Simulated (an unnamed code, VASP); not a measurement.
Zr2S in VASP and in the unnamed code

```
CELL_PARAMETERS angstrom
-2.02746 2.36934 3.12785
2.02746 -2.36934 3.12785
2.02746 2.36934 -3.12785
ATOMIC_POSITIONS crystal
Zr 0.75108 0.75108 0.00000
Zr 0.24892 0.24892 0.00000
S 0.50000 0.00000 0.50000
```

Alike in both runs: functional PBE; k mesh 16 × 16 × 16; occupations gaussian, width 0.1 eV; no spin polarisation.

The unnamed code relaxed the structure, and its values are those at the end. VASP's run is a single point on that final structure, the one shown.

|  | VASP | unnamed code |
| --- | --- | --- |
| version | VASP 6.6.1 | unnamed code |
| potentials or method | VASP PAW PBE potentials, release 64 (Zr_sv, S), cutoff 520 eV | scalar-relativistic, plane waves, PAW |
| valence electrons in the cell | 30 | 30 |

```csv
,VASP,unnamed code,unnamed code less VASP
gap on the k mesh at the Fermi level (eV),none,none,-
pressure (GPa),0.1,0.0,-0.05
```

A gap of «none» marks a metal or a gap that the smearing closes. The functional is the same, so the differences come from potentials, cutoffs and numerics.

Time and hardware:

|  | VASP | unnamed code |
| --- | --- | --- |
| wall time | not given | 291 s |
| run on | 1 core | 1 thread |
| processor | Intel Xeon Platinum 8488C (Sapphire Rapids) | Arm Neoverse V1 |
| launch command | `mpirun -np 1 vasp_std > vasp.out` | `dft run input.yaml --threads 1 --pin off --max-ram 2560MiB --backend cpu --events-out ev --progress --plain --runs-dir out` |

Each time is that of a single run on a host shared with other jobs, which can slow it. The unnamed code's time covers its whole relaxation, of 6 steps. The unnamed code was a development build.
